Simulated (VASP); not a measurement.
Wanted: the native input for a VASP 6.6.1 run.

```yaml
Task: single point
Functional: LDA
Potentials_or_basis: VASP PAW LDA potentials, release 64 (Mg, O, H)
Cutoff: 520 eV
k_mesh: 2 × 2 × 1
Occupations: gaussian, width 0.02 eV
Spin: no spin polarisation
Dipole_correction: no
Further_INCAR_settings: LREAL = Auto; ALGO = Normal; EDIFF = 1e-06; NBANDS = 68
```

The structure of Mg6HO6 lies in POSCAR:

```
Mg6HO6
1.0
    6.0337420000      0.0000000000      0.0000000000
    3.0168710000      5.2253740000      0.0000000000
    0.0000000000      0.0000000000     18.1581620000
Mg O H
12 12 2
Direct
    0.0000000000      0.0000000000      0.0550717082
    0.0000000829      0.5000000000      0.0550717082
    0.5000000000      0.0000000000      0.0550717082
    0.5000000829      0.5000000000      0.0550717082
    0.6645853016      0.6682160932      0.1970787021
    0.6640234830      0.1617644976      0.1980260447
    0.1538666293      0.6702886722      0.1982657165
    0.1711361784      0.1636703899      0.1933997505
    0.3165627826      0.3462490915      0.3278494817
    0.3108287478      0.8384065906      0.3248310044
    0.8299483100      0.3294960322      0.3219788985
    0.7743783391      0.8584874499      0.3555087789
    0.3333332824      0.8333332695      0.1228997186
    0.3333333652      0.3333332695      0.1228997186
    0.8333332824      0.8333332695      0.1228997186
    0.8333333652      0.3333332695      0.1228997186
    0.9980418392      0.4875243380      0.2505116432
    1.0005899895      0.0092709153      0.2493751846
    0.4933355348      0.5012795256      0.2493780483
    0.4968248478     -0.0036826072      0.2557658644
    0.6401738909      0.2085186630      0.3804614696
    0.6316010568      0.6505890296      0.3828951410
    0.1579116425      0.1698110030      0.3765864078
    0.1325861805      0.6842828858      0.3689798009
    0.1459442327      0.1708074867      0.4297329763
   -0.4035822699      0.5342821394      0.4127939271
```

The input as run:

INCAR

```
PREC = Accurate
ENCUT = 520
EDIFF = 1E-6
ISMEAR = 0
SIGMA = 0.02
LREAL = Auto
LASPH = True
NELM = 100
ALGO = Normal
ISIF = 2
LWAVE = False
LCHARG = True
LELF = True
LVHAR = True
NBANDS = 68
```

KPOINTS

```
regular mesh
0
Gamma
  2 2 1
```

Potentials or basis: VASP PAW LDA potentials, release 64 (Mg, O, H).

Run with:

```console
$ cat potpaw_LDA.64/Mg/POTCAR potpaw_LDA.64/O/POTCAR potpaw_LDA.64/H/POTCAR > POTCAR
$ mpirun -np 1 vasp_std > vasp.out
```

Results of the run:

```json
{
  "Largest force": "2.031 eV/Å",
  "Band gap on the k mesh": "zero (filled and empty bands overlap)"
}
```

Caveat: the k points lie up to 0.60 Å⁻¹ apart; there is no dipole correction, which matters where the two faces differ.

It took 6.2 min on 1 thread of Intel(R) Xeon(R) 6975P-C (Granite Rapids) (shared host), peak memory 0.54 GiB.
